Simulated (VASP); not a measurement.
A run of VASP 6.6.1 is set up as follows.

Contents of INCAR:

```
PREC     = Accurate       # precision mode
ENCUT    = 520            # plane-wave cutoff, eV
EDIFF    = 1E-7           # SCF threshold, eV
ISMEAR   = -1             # smearing method
SIGMA    = 0.05           # smearing width, eV
LREAL    = Auto         
LASPH    = True           # aspherical terms in the spheres
NELM     = 150            # most SCF steps
ALGO     = Normal         # electronic algorithm
ISIF     = 2              # what is computed and relaxed
LWAVE    = False          # write WAVECAR
LCHARG   = False          # write CHGCAR
ISPIN    = 2              # spin polarisation
MAGMOM   = 0 0 0 0 0 0 0 0 0 0 0 0 0 0 0 0 0 0 0 0 0 0 0 0 0 0 0 0 0 0 0 0 0 0 0 0 0 0 0 0 0 0 0 0 0 0 0 0 0 0 0 0 0 0 0 0 0 0 0 0 0 0 0 # initial moments
LORBIT   = 11             # projections on sites
GGA      = PE             # functional
NELECT   = 251.0        
NBANDS   = 167            # bands
```

File KPOINTS:

```
regular mesh
0
Gamma
  1 1 1
```

POSCAR

```
Si
1.0
   10.8600000000      0.0000000000      0.0000000000
    0.0000000000     10.8600000000      0.0000000000
    0.0000000000      0.0000000000     10.8600000000
Si
63
Direct
    0.4998576427      0.0002463168     -0.0005006446
    0.6247278085      0.1255136280      0.1247405157
    0.7505798343      0.2494994475      0.0004023020
    0.8768157459      0.3764206262      0.1266918048
    0.7505614180      0.0011792818      0.2487255064
    0.8768697974      0.1274432781      0.3756337937
   -0.0010529466      0.0011544199      0.0003583794
    0.1258134438      0.1273930939      0.1266589319
    0.2495034991      0.2505086556     -0.0006203499
    0.3726709024      0.3741563536      0.1266593923
    0.4989298343      0.5011546961      0.0004838858
    0.6247535912      0.6252267956      0.1247904236
    0.7496456722      0.7504267035     -0.0005290055
    0.8749050645      0.8753505525      0.1247060773
    0.2495090239      0.0002028545      0.2498490792
    0.3726395948      0.1274423573      0.3735552486
    0.4999104972      0.2505619705      0.2498842541
    0.6247477901      0.3753696133      0.3746214549
    0.7495951197      0.5000930018      0.2498597606
    0.8768117864      0.6233104052      0.3735153775
    0.4989465009      0.0012309392      0.5003938306
    0.6247874770      0.1255346225      0.6244508287
    0.7496670350      0.2506329650      0.4993230203
    0.8768594843      0.3743356354      0.6225125230
    0.7496308471      0.0001717311      0.7496667587
    0.8748794659      0.1254662983      0.8745272560
   -0.0000730203      0.5000638122     -0.0006177716
    0.1235522099      0.6232397790      0.1266418969
    0.2505749540      0.7494996317      0.0004972376
    0.3746236648      0.8753678637      0.1247681400
    0.0029712707      0.2535570902      0.2527407919
    0.2466907919      0.4972893186      0.2526200737
    0.3726760589      0.6232210866      0.3757445672
    0.4989028545      0.7495256906      0.2488089319
    0.6247702578      0.8753647330      0.3746355433
    0.0000288214      0.0002167587      0.4993313996
    0.1237200737      0.1275149171      0.6224077348
    0.2464281768      0.2537876611      0.4961734807
    0.3726064457      0.3764488950      0.6224769797
    0.4999526703      0.5001326888      0.4994290055
    0.6247557090      0.6252648250      0.6244986188
    0.7506078269      0.7495200737      0.5004105893
    0.8749351750      0.8753488029      0.6244270718
    0.2505457643      0.0012091160      0.7487037753
    0.3746352670      0.1254494475      0.8745325046
    0.4988689687      0.2495678637      0.7486943831
    0.6247240331      0.3753293738      0.8746102210
    0.7505435543      0.5011342541      0.7487405157
    0.8748531308      0.6251821363      0.8745366483
   -0.0000001842      0.7505191529      0.2498351750
    0.1247957643      0.8753350829      0.3745910681
    0.0029065378      0.4973891344      0.4965128913
    0.1259236648      0.6233662063      0.6225750460
    0.2496133517      0.7505793738      0.4993726519
    0.3746825046      0.8754071823      0.6244897790
    0.0000047882      0.2505779926      0.7496642726
    0.1247300184      0.3752986188      0.8745842541
    0.2495159300      0.5000997238      0.7498052486
    0.3745978821      0.6251858195      0.8746761510
    0.4998368324      0.7504361878      0.7497633517
    0.6247375691      0.8753461326      0.8746366483
   -0.0010498158      0.7494762431      0.7487243094
    0.1247607735      0.8753028545      0.8745697053
```

Potentials or basis: VASP PAW PBE potentials, release 64 (Si).

Command:

```console
$ cat potpaw_PBE.64/Si/POTCAR > POTCAR
$ mpirun -np 1 vasp_gam > vasp.out
```

(1) What does it give for the largest force?

(2) What does it give for the net moment?

## Answers

(1) 0.010 eV/Å.

(2) 0.00 μB per cell.

Caveat: the k points lie up to 0.58 Å⁻¹ apart; the cell carries a net charge on a neutralising background, which shifts energy and pressure; no moment was typed at the start, so none could form.

Timing: the PBE single point behind this (63 atoms in its input) took 28 min of wall time on one MPI rank of Intel Xeon 8259CL. The host was shared, so the time is rough.
